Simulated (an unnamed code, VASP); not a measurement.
**Cd: VASP beside the unnamed code**

```
Cd
1.0
     2.82993    0.00000    0.00000
    -1.41496    2.45079    0.00000
     0.00000    0.00000    5.89853
Cd
2
Direct
  0.33333 0.66667 0.25000
  0.66667 0.33333 0.75000
```

Change from the starting cell: strain -0.050 along x and y, +0.050 along z, atoms carried along.

Alike in both runs: task single point; functional PBE; k mesh 18 × 18 × 8; occupations gaussian, width 0.15 eV; no spin polarisation.

```csv
,VASP,unnamed code
version,VASP 6.6.1,unnamed code
potentials or method,"VASP PAW PBE potentials, release 64 (Cd)","scalar-relativistic, plane waves, PAW"
plane-wave cutoff (eV),500,420
valence electrons in the cell,24,40
```

The unnamed code gave:

| Quantity | Value |
| --- | --- |
| gap on the k mesh at the Fermi level (eV) | none |
| pressure (GPa) | 9.9 |
| traceless stress, the component that is largest in VASP (GPa) | -7.00 |

Estimate VASP's values.

gap on the k mesh at the Fermi level (eV): none; pressure (GPa): 10.5; traceless stress, the component that is largest in VASP (GPa): -7.34.

A gap of «none» marks a metal or a gap that the smearing closes. VASP's potentials hold 24 valence electrons a cell and the unnamed code's 40, so a difference there can come from the potentials and not from the codes.

Run times:

- unnamed code: 5.8 s of wall time on 1 thread of an Arm Neoverse V2, started by `dft run input.yaml --threads 1 --pin off --max-ram 2560MiB --backend cpu --events-out ev --progress --plain --runs-dir out`.

Each run was timed once on a host shared with other jobs, which can slow it. A time includes anything else that the run computed. The unnamed code was a development build.
